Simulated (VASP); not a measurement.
# Na3HO (Pm-3m) in VASP: further runs

The runs below take Na3HO through single point, with PBE.

Program: VASP 6.6.1. These are calculated values, not measurements. Logs are shortened: lines on timing, memory, paths and dates and some standing lists are left out, and cuts for length are marked.

### 1 The cell of the first run

The structure is cubic, space group Pm-3m (No. 221). Conventional cell: a = 4.840 Å, b = 4.840 Å, c = 4.840 Å, α = 90.00°, β = 90.00°, γ = 90.00°. H (site symmetry m-3m) has 12 Na at 3.42 Å and 8 O at 4.19 Å within 4.5 Å. Within 3.2 Å of O (site symmetry m-3m) lie 6 Na at 2.42 Å. Na (site symmetry 4/mmm) has 2 O at 2.42 Å within 3.2 Å.

### 2 Single point, PBE

INCAR

```
SYSTEM = Na3HO
PREC = Accurate
ENCUT = 600
EDIFF = 1E-6
ISMEAR = 0
SIGMA = 0.05
LREAL = .FALSE.
LASPH = .TRUE.
NELM = 120
ALGO = Normal
ISIF = 2
LWAVE = .FALSE.
LCHARG = .FALSE.
GGA = PE
NBANDS = 22
GGA_COMPAT = .FALSE.
```

KPOINTS

```
Automatic mesh
0
G
  4 4 4
  0 0 0
```

POSCAR

```
Na3HO
1.0
    4.8400000000      0.0000000000      0.0000000000
    0.0000000000      4.8400000000      0.0000000000
    0.0000000000      0.0000000000      4.8400000000
H O Na
1 1 3
Direct
    0.0000000000      0.0000000000      0.0000000000
    0.5000000000      0.5000000000      0.5000000000
    0.5000000000      0.5000000000      0.0000000000
    0.5000000000      0.0000000000      0.5000000000
    0.0000000000      0.5000000000      0.5000000000
```

Potentials or basis: VASP PAW PBE potentials, release 64 (H, O, Na_pv).

The run is started by

```bash
> cat potpaw_PBE.64/H/POTCAR potpaw_PBE.64/O/POTCAR potpaw_PBE.64/Na_pv/POTCAR > POTCAR
> mpirun -np 1 vasp_std > vasp.out
```

OUTCAR:

```text
SYSTEM = Na3HO
   PREC = Accurate
   ENCUT = 600
   EDIFF = 1E-6
   ISMEAR = 0
   LREAL = .FALSE.
   LASPH = .TRUE.
   NELM = 120
   ISIF = 2
   GGA = PE

 ion  position               nearest neighbor table
   1  0.000  0.000  0.000-
   2  0.500  0.500  0.500-
   3  0.500  0.500  0.000-
   4  0.500  0.000  0.500-
   5  0.000  0.500  0.500-

  LATTYP: Found a simple cubic cell.
 ALAT       =     4.8400000000

  Lattice vectors:

 A1 = (   4.8400000000,   0.0000000000,   0.0000000000)
 A2 = (   0.0000000000,   4.8400000000,   0.0000000000)
 A3 = (   0.0000000000,   0.0000000000,   4.8400000000)

Analysis of symmetry for initial positions (statically):
=====================================================================
 Subroutine PRICEL returns:
 Original cell was already a primitive cell.

 Routine SETGRP: Setting up the symmetry group for a
 simple cubic supercell.

 Subroutine GETGRP returns: Found 48 space group operations
 (whereof 48 operations were pure point group operations)
 out of a pool of 48 trial point group operations.

The static configuration has the point symmetry O_h .

Analysis of symmetry for dynamics (positions and initial velocities):
=====================================================================
 Subroutine PRICEL returns:
 Original cell was already a primitive cell.

 Routine SETGRP: Setting up the symmetry group for a
 simple cubic supercell.

 Subroutine GETGRP returns: Found 48 space group operations
 (whereof 48 operations were pure point group operations)
 out of a pool of 48 trial point group operations.

The dynamic configuration has the point symmetry O_h .

 Subroutine INISYM returns: Found 48 space group operations
 (whereof 48 operations are pure point group operations),
 and found     1 'primitive' translations

----------------------------------------------------------------------------------------

                                     Primitive cell

  volume of cell :     113.3799

  direct lattice vectors                    reciprocal lattice vectors
     4.840000000  0.000000000  0.000000000     0.206611570  0.000000000  0.000000000
     0.000000000  4.840000000  0.000000000     0.000000000  0.206611570  0.000000000
     0.000000000  0.000000000  4.840000000     0.000000000  0.000000000  0.206611570

  length of vectors
[... 72 lines left out ...]
   NELM   =    120;   NELMIN=  2; NELMDL= -5     # of ELM steps
   EDIFF  = 0.1E-05   stopping-criterion for ELM
   LREAL  =      F    real-space projection
   EDIFFG = 0.1E-04   stopping-criterion for IOM
   NSW    =      0    number of steps for IOM
   IBRION =     -1    ionic relax: 0-MD 1-quasi-New 2-CG
   NFREE  =      0    steps in history (QN), initial steepest desc. (CG)
   ISIF   =      2    stress and relaxation
   ISYM   =      2    0-nonsym 1-usesym 2-fastsym
   POTIM  = 0.5000    time-step for ionic-motion
   TEBEG  =    0.0;   TEEND  =   0.0 temperature during run
   PSTRESS=    0.0 pullay stress
   NELECT =      28.0000    total number of electrons
   NUPDOWN=      -1.0000    fix difference up-down
   EMIN   =  10.00;   EMAX   =-10.00  energy-range for DOS
   EFERMI =   0.00;   METHOD = LEGACY
   ISMEAR =     0;   SIGMA  =   0.05  broadening in eV -4-tet -1-fermi 0-gaus
   EFERMI_NEDOS =   21; number of points for ismear=-14 and -15
   IALGO  =     38    algorithm
   IMIX   =      4    mixing-type and parameters
     AMIX     =   0.40;   BMIX     =  1.00
     AMIX_MAG =   1.60;   BMIX_MAG =  1.00
  volume/ion in A,a.u.               =      22.68       153.03
  Fermi-wavevector in a.u.,A,eV,Ry     =   1.027107  1.940950 14.353436  1.054948
  Thomas-Fermi vector in A             =   2.161034
   LORBIT       =      0    0 simple, 1 ext, 2 COOP (PROOUT), +10 PAW based schemes
   GGA     = PE    functional components
   LHFCALC =     F    Hartree Fock is set to
   AEXX    =    0.0000 exact exchange contribution
   IVDW    =     0    specifies the selected vdW correction
   LEPSILON=     F    determine dielectric tensor
   LRPA    =     F    only Hartree local field effects (RPA)
 non-spin polarized calculation
 Gauss-broadening in eV      SIGMA  =   0.05
  energy-cutoff  :      600.00
  volume of cell :      113.38
 maximum number of plane-waves:      3840
 NGX is ok and might be reduce to    40
   NGX = 19   NGY = 19   NGZ = 19

 number of electron      28.0000025 magnetization

 Free energy of the ion-electron system (eV)
  ---------------------------------------------------
  ext. energy  EPLUGINS =         0.00000000
  ---------------------------------------------------
  free energy    TOTEN  =       -15.45545374 eV

  energy without entropy =      -15.45545374  energy(sigma->0) =      -15.45545374

 E-fermi :  -1.0039     XC(G=0):  -6.7495

 val. band max:       -1.3149209047   @ k =   0.5000   0.0000   0.0000
 cond. band min:       0.7291428920   @ k =   0.5000   0.0000   0.0000
 fundamental gap:      2.0440637967
 Fermi energy:        -1.0038738167

 k-point     1 :       0.0000    0.0000    0.0000
  band No.  band energies     occupation
      1     -24.2396      2.00000
      2     -24.2396      2.00000
      3     -24.2396      2.00000
      4     -24.2264      2.00000
      5     -24.2264      2.00000
      6     -24.2264      2.00000
[... 239 lines left out ...]
     21       6.5993      0.00000
     22       9.2211      0.00000

------------------------ aborting loop because EDIFF is reached ----------------------------------------

  FORCE on cell =-STRESS in cart. coord.  units (eV):
  Direction    XX          YY          ZZ          XY          YZ          ZX
  --------------------------------------------------------------------------------------
  -------------------------------------------------------------------------------------
  Total       -3.1135034     -3.1135034     -3.1135034     -0.0000000     -0.0000000      0.0000000
  in kB      -43.9970782    -43.9970782    -43.9970782     -0.0000000     -0.0000000      0.0000000
  external PRESSURE =     -43.9970782 kB  Pullay stress =       0.0000000 kB

 VOLUME and BASIS-vectors are now :
 -----------------------------------------------------------------------------
  energy-cutoff  :      600.00
  volume of cell :      113.38
      direct lattice vectors                 reciprocal lattice vectors
     4.840000000  0.000000000  0.000000000     0.206611570  0.000000000  0.000000000
     0.000000000  4.840000000  0.000000000     0.000000000  0.206611570  0.000000000
     0.000000000  0.000000000  4.840000000     0.000000000  0.000000000  0.206611570

 POSITION                                       TOTAL-FORCE (eV/Angst)
 -----------------------------------------------------------------------------------
      0.00000      0.00000      0.00000         0.000000      0.000000      0.000000
      2.42000      2.42000      2.42000         0.000000      0.000000      0.000000
      2.42000      2.42000      0.00000         0.000000      0.000000      0.000000
      2.42000      0.00000      2.42000         0.000000      0.000000      0.000000
      0.00000      2.42000      2.42000         0.000000      0.000000      0.000000
 -----------------------------------------------------------------------------------
    total drift:                               -0.000000      0.000000     -0.000000

  FREE ENERGIE OF THE ION-ELECTRON SYSTEM (eV)
  ---------------------------------------------------
  free  energy   TOTEN  =       -15.4554537366 eV

  energy  without entropy=      -15.4554537366  energy(sigma->0) =      -15.45545374
```

Run time: 27 s. Hardware: 1 thread of Intel Xeon 8481C, shared host; peak memory 0.24 GiB.

Results:

* Free energy: -15.4555 eV
* Pressure: -4.4 GPa
* Band gap on the k mesh: 2.04 eV

Levels at points of the mesh, in eV from the valence-band top:
| k point | band 11 | band 12 | band 13 | band 14 | band 15 | band 16 | band 17 | band 18 |
| --- | --- | --- | --- | --- | --- | --- | --- | --- |
| (0.00, 0.00, 0.00) | -1.52 | -0.38 | -0.38 | -0.38 | 3.63 | 5.92 | 5.92 | 6.39 |
| (0.50, 0.00, 0.00) | -1.55 | -0.35 | -0.35 | 0.00 | 2.04 | 5.19 | 6.58 | 6.58 |
| (0.50, 0.50, 0.00) | -0.83 | -0.83 | -0.59 | -0.32 | 3.68 | 3.68 | 4.75 | 5.74 |
| (0.50, 0.50, 0.50) | -0.71 | -0.71 | -0.71 | -0.27 | 3.76 | 3.76 | 3.76 | 6.29 |

Caveat: the cell stands under tension. A k mesh can miss the band edges.

### 3 Single point, PBE

This run uses another cell than the first one, of 21.85 Å³/atom.

INCAR

```
  PREC = Accurate
  ENCUT = 600
  EDIFF = 1E-6
  ISMEAR = 0
  SIGMA = 0.05
  LREAL = False
  LASPH = True
  NELM = 120
  ALGO = Normal
  ISIF = 2
  LWAVE = False
  LCHARG = False
  GGA = PE
  NBANDS = 22
  GGA_COMPAT = False
```

KPOINTS

```
Automatic mesh
0
Gamma
  4 4 4
```

POSCAR: that of step 2 with these lines changed.

```diff
@@ -2,5 +2,5 @@
 1.0
-    4.8400000000      0.0000000000      0.0000000000
-    0.0000000000      4.8400000000      0.0000000000
-    0.0000000000      0.0000000000      4.8400000000
+    4.7802747958      0.0000000000      0.0000000000
+    0.0000000000      4.7802747958      0.0000000000
+    0.0000000000      0.0000000000      4.7802747958
 H O Na
```

Potentials or basis: VASP PAW PBE potentials, release 64 (H, O, Na_pv).

The run is started by

```bash
> cat potpaw_PBE.64/H/POTCAR potpaw_PBE.64/O/POTCAR potpaw_PBE.64/Na_pv/POTCAR > POTCAR
> mpirun -np 1 vasp_std > vasp.out
```

It took 28 s on 1 thread of Intel Xeon 8481C, shared host; peak memory 0.24 GiB.

It converged, with:

* Free energy: -15.5626 eV
* Pressure: -4.0 GPa
* Band gap on the k mesh: 2.11 eV

Levels at points of the mesh, in eV from the valence-band top:
| k point | band 11 | band 12 | band 13 | band 14 | band 15 | band 16 | band 17 | band 18 |
| --- | --- | --- | --- | --- | --- | --- | --- | --- |
| (0.00, 0.00, 0.00) | -1.57 | -0.39 | -0.39 | -0.39 | 3.79 | 6.06 | 6.06 | 6.54 |
| (0.50, 0.00, 0.00) | -1.60 | -0.35 | -0.35 | 0.00 | 2.11 | 5.36 | 6.70 | 6.70 |
| (0.50, 0.50, 0.00) | -0.86 | -0.86 | -0.61 | -0.33 | 3.76 | 3.76 | 4.92 | 5.89 |
| (0.50, 0.50, 0.50) | -0.74 | -0.74 | -0.74 | -0.28 | 3.83 | 3.83 | 3.83 | 6.49 |

Caveat: the cell stands under tension. A k mesh can miss the band edges.
